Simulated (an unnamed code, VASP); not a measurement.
BaZrO3: VASP beside the unnamed code

```
CELL_PARAMETERS angstrom
4.20536 0.00000 0.00000
0.00000 4.20536 0.00000
0.00000 0.00000 4.20536
ATOMIC_POSITIONS crystal
Ba 0.00000 0.00000 0.00000
Zr 0.50000 0.50000 0.50000
O 0.50000 0.50000 0.00000
O 0.50000 0.00000 0.50000
O 0.00000 0.50000 0.50000
```

Alike in both runs: task single point; functional PBE; k mesh 6 × 6 × 6; occupations fermi-dirac, width 0.02 eV; no spin polarisation.

|  | VASP | unnamed code |
| --- | --- | --- |
| version | VASP 6.6.1 | unnamed code |
| potentials or method | VASP PAW PBE potentials, release 64 (Ba_sv, Zr_sv, O_h) | plane waves, PAW |
| plane-wave cutoff (eV) | 1340 | 420 |
| valence electrons in the cell | 40 | 40 |

The unnamed code gave:

```
gap on the k mesh at the Fermi level (eV) : 3.22
pressure (GPa)                            : 2.4
```

Problem. What did VASP give for the same quantities?

Solution. gap on the k mesh at the Fermi level (eV): 3.17; pressure (GPa): 3.3.

With one functional, cell and mesh, what is left measures potentials, basis and numerics.

Spin-orbit coupling is off throughout.

Time and hardware:

- unnamed code: 1.4 s of wall time on 4 threads of an Intel Xeon Platinum 8375C (Ice Lake), started by `dft run input.yaml --threads 4 --pin off --max-ram 7372MiB --backend cpu --events-out ev --progress --plain --runs-dir out`.

Each time is that of a single run on a host shared with other jobs, which can slow it. A run may also have computed things that aren't shown. The unnamed code was a development build.
